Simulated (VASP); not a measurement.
# Co (P6_3/mmc) in VASP: notebook

Co is run at these levels: PBE; tasks: single point.

Program: VASP 6.6.1. These are calculated values, not measurements. Logs are shortened: lines on timing, memory, paths and dates and some standing lists are left out, and cuts for length are marked.

### Step 1. The cell of the first run

Symmetry: P6_3/mmc, No. 194, hexagonal system. The conventional cell has a = 2.493 Å, b = 2.493 Å, c = 4.037 Å, α = 90.00°, β = 90.00°, γ = 120.00°. Within 3.3 Å of Co (site symmetry -6m2) lie 12 Co at 2.48 to 2.49 Å.

### Step 2. Single point, PBE, collinear spin, ferromagnetic start

Contents of INCAR:

```
SYSTEM = Co
ALGO = Normal
EDIFF = 1E-7
ENCUT = 520
GGA = PE
ISIF = 2
ISMEAR = -1
ISPIN = 2
LASPH = .TRUE.
LCHARG = .FALSE.
LMAXMIX = 4
LORBIT = 11
LREAL = .FALSE.
LWAVE = .FALSE.
MAGMOM = 1.7 1.7
NBANDS = 20
NELM = 150
PREC = Accurate
SIGMA = 0.1
```

Contents of KPOINTS:

```
k-points
0
G
  15 15 8
  0 0 0
```

Contents of POSCAR:

```
Co
1.0
    1.2465198935     -2.1590357882      0.0000000000
    1.2465198935      2.1590357882      0.0000000000
    0.0000000000      0.0000000000      4.0369295134
Co
2
Direct
    0.6666666670      0.3333333330      0.2500000000
    0.3333333330      0.6666666670      0.7500000000
```

Potentials or basis: VASP PAW PBE potentials, release 64 (Co).

The run is started by

```
$ cat potpaw_PBE.64/Co/POTCAR > POTCAR
$ mpirun -np 1 vasp_std > vasp.out
```

OUTCAR:

```text
SYSTEM = Co
   EDIFF = 1E-7
   ENCUT = 520
   GGA = PE
   ISIF = 2
   ISMEAR = -1
   ISPIN = 2
   LASPH = .TRUE.
   LORBIT = 11
   LREAL = .FALSE.
   NELM = 150
   PREC = Accurate

 ion  position               nearest neighbor table
   1  0.667  0.333  0.250-   2 2.48   2 2.48   2 2.48   2 2.48   2 2.48   2 2.48
   2  0.333  0.667  0.750-   1 2.48   1 2.48   1 2.48   1 2.48   1 2.48   1 2.48

  LATTYP: Found a hexagonal cell.
 ALAT       =     2.4930397870
 C/A-ratio  =     1.6192800189

  Lattice vectors:

 A1 = (   1.2465198935,  -2.1590357882,   0.0000000000)
 A2 = (   1.2465198935,   2.1590357882,   0.0000000000)
 A3 = (   0.0000000000,   0.0000000000,   4.0369295134)

Analysis of symmetry for initial positions (statically):
=====================================================================
 Subroutine PRICEL returns:
 Original cell was already a primitive cell.

 Routine SETGRP: Setting up the symmetry group for a
 hexagonal supercell.

 Subroutine GETGRP returns: Found 24 space group operations
 (whereof 12 operations were pure point group operations)
 out of a pool of 24 trial point group operations.

The static configuration has the point symmetry D_3d.
 The point group associated with its full space group is D_6h.

Analysis of symmetry for dynamics (positions and initial velocities):
=====================================================================
 Subroutine PRICEL returns:
 Original cell was already a primitive cell.

 Routine SETGRP: Setting up the symmetry group for a
 hexagonal supercell.

 Subroutine GETGRP returns: Found 24 space group operations
 (whereof 12 operations were pure point group operations)
 out of a pool of 24 trial point group operations.

The dynamic configuration has the point symmetry D_3d.
 The point group associated with its full space group is D_6h.

Analysis of structural, dynamic, and magnetic symmetry:
=====================================================================
 Subroutine PRICEL returns:
 Original cell was already a primitive cell.

 Routine SETGRP: Setting up the symmetry group for a
 hexagonal supercell.

 Subroutine GETGRP returns: Found 24 space group operations
 (whereof 12 operations were pure point group operations)
 out of a pool of 24 trial point group operations.

The overall configuration has the point symmetry D_3d.
 The point group associated with its full space group is D_6h.

 Subroutine INISYM returns: Found 24 space group operations
[... 117 lines left out ...]
     AMIX_MAG =   1.60;   BMIX_MAG =  1.00
  volume/ion in A,a.u.               =      10.86        73.32
  Fermi-wavevector in a.u.,A,eV,Ry     =   1.537513  2.905479 32.163460  2.363948
  Thomas-Fermi vector in A             =   2.644012
   LORBIT       =     11    0 simple, 1 ext, 2 COOP (PROOUT), +10 PAW based schemes
   GGA     = PE    functional components
   LHFCALC =     F    Hartree Fock is set to
   AEXX    =    0.0000 exact exchange contribution
   IVDW    =     0    specifies the selected vdW correction
   LEPSILON=     F    determine dielectric tensor
   LRPA    =     F    only Hartree local field effects (RPA)
 spin polarized calculation
  energy-cutoff  :      520.00
  volume of cell :       21.73
 maximum number of plane-waves:       604
 NGX is ok and might be reduce to    20

 number of electron      17.9999998 magnetization       3.2289311

 Free energy of the ion-electron system (eV)
  ---------------------------------------------------
  ext. energy  EPLUGINS =         0.00000000
  ---------------------------------------------------
  free energy    TOTEN  =       -14.10181115 eV

  energy without entropy =      -14.04109145  energy(sigma->0) =      -14.07145130

 E-fermi :  10.2346     XC(G=0): -13.3958

 val. band max:       10.2300041626   @ k =   0.4000   0.2000   0.5000
 cond. band min:      10.2380384462   @ k =   0.2000  -0.0000   0.0000
 fundamental gap:      0.0080342836
 Fermi energy:        10.2346206703

 spin component 1

 k-point     1 :       0.0000    0.0000    0.0000
  band No.  band energies     occupation
      1       1.3351      1.00000
      2       5.1140      1.00000
      3       7.6228      1.00000
      4       7.6495      1.00000
      5       7.6495      1.00000
      6       7.9587      1.00000
[... 541 lines left out ...]
     19      29.5725      0.00000
     20      38.9942      0.00000

 [... further k-points ...]

 spin component 2

 k-point     1 :       0.0000    0.0000    0.0000
  band No.  band energies     occupation
      1       1.3333      1.00000
      2       6.0564      1.00000
      3       9.2512      0.99995
      4       9.2893      0.99992
      5       9.2893      0.99992
      6       9.6519      0.99706
[... 541 lines left out ...]
     19      29.9214      0.00000
     20      39.2858      0.00000

 [... further k-points ...]

------------------------ aborting loop because EDIFF is reached ----------------------------------------

  FORCE on cell =-STRESS in cart. coord.  units (eV):
  Direction    XX          YY          ZZ          XY          YZ          ZX
  --------------------------------------------------------------------------------------
  -------------------------------------------------------------------------------------
  Total       -0.0513983     -0.0513983     -0.0809061      0.0000000      0.0000000     -0.0000000
  in kB       -3.7898280     -3.7898280     -5.9655663      0.0000000      0.0000000     -0.0000000
  external PRESSURE =      -4.5150741 kB  Pullay stress =       0.0000000 kB

 VOLUME and BASIS-vectors are now :
 -----------------------------------------------------------------------------
  energy-cutoff  :      520.00
  volume of cell :       21.73
      direct lattice vectors                 reciprocal lattice vectors
     1.246519893 -2.159035788  0.000000000     0.401116743 -0.231584860  0.000000000
     1.246519893  2.159035788  0.000000000     0.401116743  0.231584860  0.000000000
     0.000000000  0.000000000  4.036929513     0.000000000  0.000000000  0.247713020

 POSITION                                       TOTAL-FORCE (eV/Angst)
 -----------------------------------------------------------------------------------
      1.24652     -0.71968      1.00923         0.000000      0.000000      0.000000
      1.24652      0.71968      3.02770        -0.000000     -0.000000      0.000000
 -----------------------------------------------------------------------------------
    total drift:                               -0.000000      0.000000     -0.000000

  FREE ENERGIE OF THE ION-ELECTRON SYSTEM (eV)
  ---------------------------------------------------
  free  energy   TOTEN  =       -14.1018111467 eV

  energy  without entropy=      -14.0410914475  energy(sigma->0) =      -14.07145130

 total charge

# of ion       s       p       d       tot
------------------------------------------
    1        0.488   0.520   7.262   8.270
    2        0.488   0.520   7.262   8.270
--------------------------------------------------
tot          0.977   1.040  14.524  16.540

 magnetization (x)

# of ion       s       p       d       tot
------------------------------------------
    1       -0.014  -0.053   1.701   1.634
    2       -0.014  -0.053   1.701   1.634
--------------------------------------------------
tot         -0.029  -0.106   3.403   3.268
```

OSZICAR:

```text
N       E                     dE             d eps       ncg     rms          rms(c)
DAV:   1     0.842922656920E+02    0.84292E+02   -0.78779E+03 11408   0.119E+03
DAV:   2    -0.116966939139E+02   -0.95989E+02   -0.86170E+02 10944   0.216E+02
DAV:   3    -0.161739623424E+02   -0.44773E+01   -0.42585E+01 12336   0.560E+01
DAV:   4    -0.162419710656E+02   -0.68009E-01   -0.67952E-01 13232   0.607E+00
DAV:   5    -0.162438769126E+02   -0.19058E-02   -0.19057E-02 12556   0.959E-01    0.148E+01
DAV:   6    -0.145412852824E+02    0.17026E+01   -0.75379E+00 12224   0.566E+01    0.737E+00
DAV:   7    -0.141313053766E+02    0.40998E+00   -0.12247E+00 12676   0.208E+01    0.378E+00
DAV:   8    -0.141165407166E+02    0.14765E-01   -0.18616E-02 14028   0.133E+00    0.186E+00
DAV:   9    -0.141012421717E+02    0.15299E-01   -0.33080E-03 17140   0.961E-01    0.619E-01
DAV:  10    -0.141017237049E+02   -0.48153E-03   -0.41127E-04 14608   0.258E-01    0.378E-01
DAV:  11    -0.141018130283E+02   -0.89323E-04   -0.33865E-04 15304   0.295E-01    0.292E-02
DAV:  12    -0.141018120967E+02    0.93162E-06   -0.31514E-05 11500   0.421E-02    0.152E-02
DAV:  13    -0.141018109427E+02    0.11540E-05   -0.24621E-06 16444   0.168E-02    0.984E-03
DAV:  14    -0.141018114333E+02   -0.49059E-06   -0.51839E-07 12028   0.616E-03    0.458E-03
DAV:  15    -0.141018111536E+02    0.27964E-06   -0.46724E-08  6064   0.378E-03    0.111E-03
DAV:  16    -0.141018111467E+02    0.69556E-08   -0.17461E-08  5564   0.165E-03
   1 F= -.14101811E+02 E0= -.14071451E+02  d E =-.607197E-01  mag=     3.2289
```

stdout:

```text
POSCAR found type information on POSCAR Co
 POSCAR found :  1 types and       2 ions
 scaLAPACK will be used
 LDA part: xc-table for (Slater+PW92), standard interpolation
 POSCAR, INCAR and KPOINTS ok, starting setup
 FFT: planning ... GRIDC
 FFT: planning ... GRID_SOFT
 FFT: planning ... GRID
 WAVECAR not read
 entering main loop
```

Run time: 2 min. Hardware: 1 thread of AMD EPYC 7R43 (Zen 3), shared host; peak memory 0.16 GiB.

Results:

* Free energy: -14.1018 eV
* Pressure: -0.5 GPa
* Net moment: 3.23 μB per cell
* Site moments: Co +1.63 μB
* Valence electrons inside the program's atomic spheres: Co 8.27

Levels at points of the mesh, in eV from the Fermi level:
Spin up:
```csv
k point,band 9,band 10,band 11,band 12,band 13,band 14
"(0.00, 0.00, 0.00)",-1.93,-0.84,-0.84,-0.09,6.32,21.98
"(0.00, 0.00, 0.50)",-1.15,-1.15,-1.15,-1.15,14.97,14.97
```
Spin down:
| k point | band 4 | band 5 | band 6 | band 7 | band 8 | band 9 | band 10 | band 11 |
| --- | --- | --- | --- | --- | --- | --- | --- | --- |
| (0.00, 0.00, 0.00) | -0.95 | -0.95 | -0.58 | -0.58 | -0.16 | -0.16 | -0.15 | 1.05 |
| (0.00, 0.00, 0.50) | -1.53 | -1.01 | -1.01 | -1.01 | -1.01 | 0.72 | 0.72 | 0.72 |

(Continued in part 2 of 2.)
